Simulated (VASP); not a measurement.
# InP (Imm2) in VASP: settings compared, part 2 of 2

VASP 6.6.1.

**4. Single point, PBEsol**

Contents of INCAR:

```
  PREC = Accurate
  ENCUT = 400
  EDIFF = 1E-6
  ISMEAR = -1
  SIGMA = 0.05
  LREAL = F
  LASPH = T
  NELM = 120
  ALGO = Normal
  ISIF = 2
  LWAVE = F
  LCHARG = T
  GGA = PS
  LELF = T
  LVHAR = T
  NBANDS = 26
  GGA_COMPAT = F
```

Contents of KPOINTS:

```
regular mesh
0
Gamma
  6 4 6
```

Contents of POSCAR:

```
InP
1.0
    2.9122460000     -2.9122460000      0.0000000000
    0.0000000000      0.0000000000      5.8244920000
   -2.9590740000     -2.9590740000      0.0000000000
In P
2 2
Direct
    0.0000000000      0.0000000000      0.0000000000
    0.5000000000      0.5000000000      0.5000000000
    0.0000000000      0.2500000000      0.5000000000
    0.5000000000      0.7500000000      0.0000000000
```

Potentials or basis: VASP PAW PBE potentials, release 64 (In_d, P).

Started as:

```bash
$ cat potpaw_PBE.64/In_d/POTCAR potpaw_PBE.64/P/POTCAR > POTCAR
$ mpirun -np 1 vasp_std > vasp.out
```

OUTCAR:

```text
PREC = Accurate
   ENCUT = 400
   EDIFF = 1E-6
   ISMEAR = -1
   LREAL = F
   LASPH = T
   NELM = 120
   ISIF = 2
   GGA = PS

 ion  position               nearest neighbor table
   1  0.000  0.000  0.000-   4 2.52   4 2.52   3 2.55   3 2.55
   2  0.500  0.500  0.500-   3 2.52   3 2.52   4 2.55   4 2.55
   3  0.000  0.250  0.500-   2 2.52   2 2.52   1 2.55   1 2.55
   4  0.500  0.750  0.000-   1 2.52   1 2.52   2 2.55   2 2.55

  LATTYP: Found a simple orthorhombic cell.
 ALAT       =     4.1185377902
 B/A-ratio  =     1.0160796856
 C/A-ratio  =     1.4142135624

  Lattice vectors:

 A1 = (  -2.9122460000,   2.9122460000,   0.0000000000)
 A2 = (  -2.9590740000,  -2.9590740000,   0.0000000000)
 A3 = (   0.0000000000,   0.0000000000,   5.8244920000)

Analysis of symmetry for initial positions (statically):
=====================================================================
 Subroutine PRICEL returns following result:

[... 185 lines left out ...]

 Free energy of the ion-electron system (eV)
  ---------------------------------------------------
  ext. energy  EPLUGINS =         0.00000000
  ---------------------------------------------------
  free energy    TOTEN  =       -18.29439056 eV

  energy without entropy =      -18.29435333  energy(sigma->0) =      -18.29437195

 E-fermi :   5.4699     XC(G=0):  -9.4910

 val. band max:        5.1454546978   @ k =   0.0000   0.0000   0.0000
 cond. band min:       5.7502340711   @ k =   0.0000   0.0000   0.0000
 fundamental gap:      0.6047793733
 Fermi energy:         5.4699446388

 k-point     1 :       0.0000    0.0000    0.0000
  band No.  band energies     occupation
      1      -9.2236      2.00000
      2      -9.0387      2.00000
      3      -9.0309      2.00000
      4      -9.0297      2.00000
      5      -8.9330      2.00000
      6      -8.9327      2.00000
[... 685 lines left out ...]
     25      12.2468      0.00000
     26      12.2468      0.00000

 [... further k-points ...]
[... 5 lines left out ...]
  --------------------------------------------------------------------------------------
  -------------------------------------------------------------------------------------
  Total        0.4465584      0.4465584      0.5856495     -0.7096803      0.0000000      0.0000000
  in kB        7.1271672      7.1271672      9.3470905    -11.3266481      0.0000000      0.0000000
  external PRESSURE =       7.8671416 kB  Pullay stress =       0.0000000 kB

 VOLUME and BASIS-vectors are now :
 -----------------------------------------------------------------------------
  energy-cutoff  :      400.00
  volume of cell :      100.39
      direct lattice vectors                 reciprocal lattice vectors
     2.912246000 -2.912246000  0.000000000     0.171688793 -0.171688793  0.000000000
     0.000000000  0.000000000  5.824492000     0.000000000  0.000000000  0.171688793
    -2.959074000 -2.959074000  0.000000000    -0.168971780 -0.168971780  0.000000000

 POSITION                                       TOTAL-FORCE (eV/Angst)
 -----------------------------------------------------------------------------------
      0.00000      0.00000      0.00000        -0.000000      0.000000      0.132701
     -0.02341     -2.93566      2.91225         0.000000     -0.000000      0.132701
     -1.47954     -1.47954      1.45612         0.000000      0.000000     -0.132701
      1.45612     -1.45612      4.36837        -0.000000      0.000000     -0.132701
 -----------------------------------------------------------------------------------
    total drift:                               -0.000000     -0.000000      0.000246

  FREE ENERGIE OF THE ION-ELECTRON SYSTEM (eV)
  ---------------------------------------------------
  free  energy   TOTEN  =       -18.2943905650 eV

  energy  without entropy=      -18.2943533327  energy(sigma->0) =      -18.29437195
```

OSZICAR:

```text
N       E                     dE             d eps       ncg     rms          rms(c)
DAV:   1     0.275575811094E+03    0.27558E+03   -0.14210E+04  2496   0.132E+03
DAV:   2     0.783181826302E+01   -0.26774E+03   -0.25903E+03  2528   0.341E+02
DAV:   3    -0.180698133075E+02   -0.25902E+02   -0.25622E+02  3246   0.125E+02
DAV:   4    -0.190529739291E+02   -0.98316E+00   -0.98097E+00  2972   0.255E+01
DAV:   5    -0.191119534691E+02   -0.58980E-01   -0.58973E-01  3920   0.541E+00    0.785E+00
DAV:   6    -0.183592424095E+02    0.75271E+00   -0.12731E+00  3456   0.166E+01    0.450E+00
DAV:   7    -0.183021914823E+02    0.57051E-01   -0.55182E-01  3880   0.475E+00    0.153E+00
DAV:   8    -0.182947292245E+02    0.74623E-02   -0.65525E-02  3732   0.287E+00    0.609E-01
DAV:   9    -0.182941498411E+02    0.57938E-03   -0.70153E-03  3826   0.121E+00    0.216E-01
DAV:  10    -0.182943239379E+02   -0.17410E-03   -0.56970E-04  2848   0.147E-01    0.153E-01
DAV:  11    -0.182943889602E+02   -0.65022E-04   -0.40609E-04  2926   0.216E-01    0.126E-01
DAV:  12    -0.182943908616E+02   -0.19014E-05   -0.49791E-05  3052   0.505E-02    0.395E-02
DAV:  13    -0.182943905650E+02    0.29662E-06   -0.36382E-06  2876   0.968E-03
   1 F= -.18294391E+02 E0= -.18294372E+02  d E =-.372322E-04
```

Run time: 89 s. Hardware: 1 thread of Intel Xeon 8481C, shared host; peak memory 0.22 GiB.

What came out:

```yaml
Free_energy: -18.2944 eV
Pressure: 0.8 GPa
Largest_force: 0.133 eV/Å
Band_gap_on_the_k_mesh: 0.60 eV
```

Forces in eV/Å, atoms in the order of the input:
```
In   0.000  0.000  0.133
In   0.000  0.000  0.133
P    0.000  0.000 -0.133
P    0.000  0.000 -0.133
```

Caveat: semilocal functionals underestimate gaps, and a narrow one can read as zero; the PAW data sets were made with another functional, which shifts forces and pressure a little; spin-orbit coupling is left out, which moves the levels of the heavy elements.

**5. Single point, PBEsol**

Contents of INCAR:

```
SYSTEM = InP
  PREC = Accurate
  ENCUT = 400
  EDIFF = 1E-6
  ISMEAR = -1
  SIGMA = 0.05
  LREAL = .FALSE.
  LASPH = .TRUE.
  NELM = 120
  ALGO = Normal
  ISIF = 2
  LWAVE = .FALSE.
  LCHARG = .FALSE.
  GGA = PS
  NBANDS = 26
  GGA_COMPAT = .FALSE.
```

Contents of KPOINTS:

```
Automatic mesh
0
G
  6 4 6
  0 0 0
```

POSCAR is that of step 4.

Potentials or basis: VASP PAW PBE potentials, release 64 (In_d, P).

Started as:

```bash
$ cat potpaw_PBE.64/In_d/POTCAR potpaw_PBE.64/P/POTCAR > POTCAR
$ mpirun -np 1 vasp_std > vasp.out
```

OUTCAR:

```text
SYSTEM = InP
   PREC = Accurate
   ENCUT = 400
   EDIFF = 1E-6
   ISMEAR = -1
   LREAL = .FALSE.
   LASPH = .TRUE.
   NELM = 120
   ISIF = 2
   GGA = PS

 ion  position               nearest neighbor table
   1  0.000  0.000  0.000-   4 2.52   4 2.52   3 2.55   3 2.55
   2  0.500  0.500  0.500-   3 2.52   3 2.52   4 2.55   4 2.55
   3  0.000  0.250  0.500-   2 2.52   2 2.52   1 2.55   1 2.55
   4  0.500  0.750  0.000-   1 2.52   1 2.52   2 2.55   2 2.55

  LATTYP: Found a simple orthorhombic cell.
 ALAT       =     4.1185377902
 B/A-ratio  =     1.0160796856
 C/A-ratio  =     1.4142135624

  Lattice vectors:

 A1 = (  -2.9122460000,   2.9122460000,   0.0000000000)
 A2 = (  -2.9590740000,  -2.9590740000,   0.0000000000)
 A3 = (   0.0000000000,   0.0000000000,   5.8244920000)

Analysis of symmetry for initial positions (statically):
=====================================================================
 Subroutine PRICEL returns following result:

  LATTYP: Found a body centered orthorhombic cell.
 ALAT       =     4.1185377902
 B/A-ratio  =     1.0160796856
 C/A-ratio  =     1.4142135624

  Lattice vectors:

 A1 = (  -0.0234140000,  -2.9356600000,   2.9122460000)
 A2 = (   0.0234140000,   2.9356600000,   2.9122460000)
 A3 = (  -2.9356600000,  -0.0234140000,  -2.9122460000)

   2 primitive cells build up your supercell.

 Routine SETGRP: Setting up the symmetry group for a
 simple orthorhombic supercell.

 Subroutine GETGRP returns: Found  4 space group operations
 (whereof  4 operations were pure point group operations)
 out of a pool of  8 trial point group operations.

The static configuration has the point symmetry C_2v.

Analysis of symmetry for dynamics (positions and initial velocities):
=====================================================================
 Subroutine PRICEL returns following result:

  LATTYP: Found a body centered orthorhombic cell.
 ALAT       =     4.1185377902
 B/A-ratio  =     1.0160796856
 C/A-ratio  =     1.4142135624

  Lattice vectors:

 A1 = (  -0.0234140000,  -2.9356600000,   2.9122460000)
 A2 = (   0.0234140000,   2.9356600000,   2.9122460000)
 A3 = (  -2.9356600000,  -0.0234140000,  -2.9122460000)

   2 primitive cells build up your supercell.

 Routine SETGRP: Setting up the symmetry group for a
 simple orthorhombic supercell.

 Subroutine GETGRP returns: Found  4 space group operations
 (whereof  4 operations were pure point group operations)
 out of a pool of  8 trial point group operations.

The dynamic configuration has the point symmetry C_2v.

 Subroutine INISYM returns: Found  4 space group operations
 (whereof  4 operations are pure point group operations),
 and found     2 'primitive' translations

----------------------------------------------------------------------------------------

                                     Primitive cell

  volume of cell :      50.1929

  direct lattice vectors                    reciprocal lattice vectors
    -0.023414000 -2.935660000  2.912246000    -0.168971780 -0.168971780  0.171688793
     0.023414000  2.935660000  2.912246000    -0.171688793  0.171688793  0.171688793
    -2.935660000 -0.023414000 -2.912246000    -0.340660572  0.002717013  0.000000000

  length of vectors
     4.135193419  4.135193419  4.135193419     0.294244739  0.297373712  0.340671407

[... 23 lines left out ...]

  Length of vectors
     0.040467437  0.042922198  0.039827030

  Shift w.r.t. Gamma in fractional coordinates (k-lattice)
     0.000000000  0.000000000  0.000000000

 Subroutine IBZKPT returns following result:
 ===========================================

 Found     48 irreducible k-points:

 Following reciprocal coordinates:
            Coordinates               Weight
  0.000000  0.000000  0.000000      1.000000
  0.166667  0.000000  0.000000      2.000000
  0.333333  0.000000  0.000000      2.000000
  0.500000  0.000000  0.000000      1.000000
  0.000000  0.250000  0.000000      2.000000
  0.166667  0.250000  0.000000      4.000000
[... 16 lines left out ...]
  0.333333  0.500000  0.166667      4.000000
  0.500000  0.500000  0.166667      2.000000
 [... further k-points ...]
   k-points           NKPTS =     48   k-points in BZ     NKDIM =     48   number of bands    NBANDS=     26
   number of dos      NEDOS =    301   number of ions     NIONS =      4
   total plane-waves  NPLWV =  31360
   dimension x,y,z NGX =    28 NGY =   40 NGZ =   28
   dimension x,y,z NGXF=    56 NGYF=   80 NGZF=   56
   ions per type =               2   2
   NGX,Y,Z   is equivalent  to a cutoff of  11.30, 11.42, 11.12 a.u.
   NGXF,Y,Z  is equivalent  to a cutoff of  22.60, 22.83, 22.25 a.u.
 SYSTEM =  InP
   PREC   = accura    normal or accurate (medium, high low for compatibility)
   ISTART =      0    job   : 0-new  1-cont  2-samecut
   ICHARG =      2    charge: 1-file 2-atom 10-const
   ISPIN  =      1    spin polarized calculation?
   LNONCOLLINEAR =      F non collinear calculations
   LSORBIT =      F    spin-orbit coupling
   LASPH  =      T    aspherical Exc in radial PAW
   ENCUT  =  400.0 eV  29.40 Ry    5.42 a.u.   6.72  9.50  6.82*2*pi/ulx,y,z
   NELM   =    120;   NELMIN=  2; NELMDL= -5     # of ELM steps
   EDIFF  = 0.1E-05   stopping-criterion for ELM
   LREAL  =      F    real-space projection
   EDIFFG = 0.1E-04   stopping-criterion for IOM
   NSW    =      0    number of steps for IOM
   IBRION =     -1    ionic relax: 0-MD 1-quasi-New 2-CG
   NFREE  =      0    steps in history (QN), initial steepest desc. (CG)
   ISIF   =      2    stress and relaxation
   ISYM   =      2    0-nonsym 1-usesym 2-fastsym
   POTIM  = 0.5000    time-step for ionic-motion
   TEBEG  =    0.0;   TEEND  =   0.0 temperature during run
   PSTRESS=    0.0 pullay stress
   NELECT =      36.0000    total number of electrons
   NUPDOWN=      -1.0000    fix difference up-down
   EMIN   =  10.00;   EMAX   =-10.00  energy-range for DOS
   EFERMI =   0.00;   METHOD = LEGACY
   ISMEAR =    -1;   SIGMA  =   0.05  broadening in eV -4-tet -1-fermi 0-gaus
   EFERMI_NEDOS =   21; number of points for ismear=-14 and -15
   IALGO  =     38    algorithm
   IMIX   =      4    mixing-type and parameters
     AMIX     =   0.40;   BMIX     =  1.00
     AMIX_MAG =   1.60;   BMIX_MAG =  1.00
  volume/ion in A,a.u.               =      25.10       169.36
  Fermi-wavevector in a.u.,A,eV,Ry     =   1.163103  2.197947 18.406093  1.352810
  Thomas-Fermi vector in A             =   2.299657
   LORBIT       =      0    0 simple, 1 ext, 2 COOP (PROOUT), +10 PAW based schemes
   GGA     = PS    functional components
   LHFCALC =     F    Hartree Fock is set to
   AEXX    =    0.0000 exact exchange contribution
   IVDW    =     0    specifies the selected vdW correction
   LEPSILON=     F    determine dielectric tensor
   LRPA    =     F    only Hartree local field effects (RPA)
 non-spin polarized calculation
  energy-cutoff  :      400.00
  volume of cell :      100.39
 maximum number of plane-waves:      1868
 NGX is ok and might be reduce to    28
   NGX = 13   NGY = 19   NGZ = 13

 number of electron      35.9999970 magnetization

 Free energy of the ion-electron system (eV)
  ---------------------------------------------------
  ext. energy  EPLUGINS =         0.00000000
  ---------------------------------------------------
  free energy    TOTEN  =       -18.29439056 eV

  energy without entropy =      -18.29435333  energy(sigma->0) =      -18.29437195

 E-fermi :   5.4699     XC(G=0):  -9.4910

 val. band max:        5.1454546978   @ k =   0.0000   0.0000   0.0000
 cond. band min:       5.7502340711   @ k =   0.0000   0.0000   0.0000
 fundamental gap:      0.6047793733
 Fermi energy:         5.4699446388

 k-point     1 :       0.0000    0.0000    0.0000
  band No.  band energies     occupation
      1      -9.2236      2.00000
      2      -9.0387      2.00000
      3      -9.0309      2.00000
      4      -9.0297      2.00000
      5      -8.9330      2.00000
      6      -8.9327      2.00000
[... 685 lines left out ...]
     25      12.2468      0.00000
     26      12.2468      0.00000

 [... further k-points ...]
[... 5 lines left out ...]
  --------------------------------------------------------------------------------------
  -------------------------------------------------------------------------------------
  Total        0.4465584      0.4465584      0.5856495     -0.7096803      0.0000000      0.0000000
  in kB        7.1271672      7.1271672      9.3470905    -11.3266481      0.0000000      0.0000000
  external PRESSURE =       7.8671416 kB  Pullay stress =       0.0000000 kB

 VOLUME and BASIS-vectors are now :
 -----------------------------------------------------------------------------
  energy-cutoff  :      400.00
  volume of cell :      100.39
      direct lattice vectors                 reciprocal lattice vectors
     2.912246000 -2.912246000  0.000000000     0.171688793 -0.171688793  0.000000000
     0.000000000  0.000000000  5.824492000     0.000000000  0.000000000  0.171688793
    -2.959074000 -2.959074000  0.000000000    -0.168971780 -0.168971780  0.000000000

 POSITION                                       TOTAL-FORCE (eV/Angst)
 -----------------------------------------------------------------------------------
      0.00000      0.00000      0.00000        -0.000000      0.000000      0.132701
     -0.02341     -2.93566      2.91225         0.000000     -0.000000      0.132701
     -1.47954     -1.47954      1.45612         0.000000      0.000000     -0.132701
      1.45612     -1.45612      4.36837        -0.000000      0.000000     -0.132701
 -----------------------------------------------------------------------------------
    total drift:                               -0.000000     -0.000000      0.000246

  FREE ENERGIE OF THE ION-ELECTRON SYSTEM (eV)
  ---------------------------------------------------
  free  energy   TOTEN  =       -18.2943905650 eV

  energy  without entropy=      -18.2943533327  energy(sigma->0) =      -18.29437195
```

OSZICAR:

```text
N       E                     dE             d eps       ncg     rms          rms(c)
DAV:   1     0.275575811094E+03    0.27558E+03   -0.14210E+04  2496   0.132E+03
DAV:   2     0.783181826302E+01   -0.26774E+03   -0.25903E+03  2528   0.341E+02
DAV:   3    -0.180698133075E+02   -0.25902E+02   -0.25622E+02  3246   0.125E+02
DAV:   4    -0.190529739291E+02   -0.98316E+00   -0.98097E+00  2972   0.255E+01
DAV:   5    -0.191119534691E+02   -0.58980E-01   -0.58973E-01  3920   0.541E+00    0.785E+00
DAV:   6    -0.183592424095E+02    0.75271E+00   -0.12731E+00  3456   0.166E+01    0.450E+00
DAV:   7    -0.183021914823E+02    0.57051E-01   -0.55182E-01  3880   0.475E+00    0.153E+00
DAV:   8    -0.182947292245E+02    0.74623E-02   -0.65525E-02  3732   0.287E+00    0.609E-01
DAV:   9    -0.182941498411E+02    0.57938E-03   -0.70153E-03  3826   0.121E+00    0.216E-01
DAV:  10    -0.182943239379E+02   -0.17410E-03   -0.56970E-04  2848   0.147E-01    0.153E-01
DAV:  11    -0.182943889602E+02   -0.65022E-04   -0.40609E-04  2926   0.216E-01    0.126E-01
DAV:  12    -0.182943908616E+02   -0.19014E-05   -0.49791E-05  3052   0.505E-02    0.395E-02
DAV:  13    -0.182943905650E+02    0.29662E-06   -0.36382E-06  2876   0.968E-03
   1 F= -.18294391E+02 E0= -.18294372E+02  d E =-.372322E-04
```

stdout:

```text
POSCAR found type information on POSCAR InP
 POSCAR found :  2 types and       4 ions
 scaLAPACK will be used
 -----------------------------------------------------------------------------
|                                                                             |
|                                                                             |
|     You enforced a specific xc type in the INCAR file but a different       |
|     I HOPE YOU KNOW WHAT YOU ARE DOING!                                     |
|                                                                             |
 -----------------------------------------------------------------------------

 LDA part: xc-table for (Slater+PW92), standard interpolation
 POSCAR, INCAR and KPOINTS ok, starting setup
 FFT: planning ... GRIDC
 FFT: planning ... GRID_SOFT
 FFT: planning ... GRID
 WAVECAR not read
 entering main loop
```

Run time: 67 s. Hardware: 1 thread of Intel Xeon 8481C, shared host; peak memory 0.22 GiB.

What came out:

- Free energy: -18.2944 eV
- Pressure: 0.8 GPa
- Largest force: 0.133 eV/Å
- Band gap on the k mesh: 0.60 eV

Forces on the atoms (eV/Å):
```
In   0.000  0.000  0.133
In   0.000  0.000  0.133
P    0.000  0.000 -0.133
P    0.000  0.000 -0.133
```

Caveat: semilocal functionals underestimate gaps, and a narrow one can read as zero; the PAW data sets were made with another functional, which shifts forces and pressure a little; spin-orbit coupling is left out, which moves the levels of the heavy elements.

**6. Summary**

```tsv
level	cell	k mesh	cutoff (eV)	gap on the mesh (eV)	pressure (GPa)
r2SCAN	a = 4.119, b = 5.824, c = 4.187 Å, 4 atoms, atomic positions A	4 × 3 × 4	440	1.13	1.8
PBEsol	a = 4.119, b = 5.824, c = 4.187 Å, 4 atoms, atomic positions A	6 × 4 × 6	400	0.58	0.7
PBEsol	a = 4.119, b = 5.824, c = 4.185 Å, 4 atoms, atomic positions B	6 × 4 × 6	400	0.60	0.8
```

Alike in all rows: task single point; potentials or basis VASP PAW PBE potentials, release 64 (In_d, P); no spin polarisation; smearing fermi-dirac 0.05 eV.

The pressure there spans 0.7 GPa (PBEsol) to 1.8 GPa (r2SCAN); a positive pressure means that this level wants a larger cell, a negative one a smaller.

Caveats: the PAW data sets were made with another functional, which shifts forces and pressure a little; spin-orbit coupling is left out, which moves the levels of the heavy elements; semilocal functionals underestimate gaps, and a narrow one can read as zero (at least some runs).

Absolute energies hang on the potentials; compare differences alone.
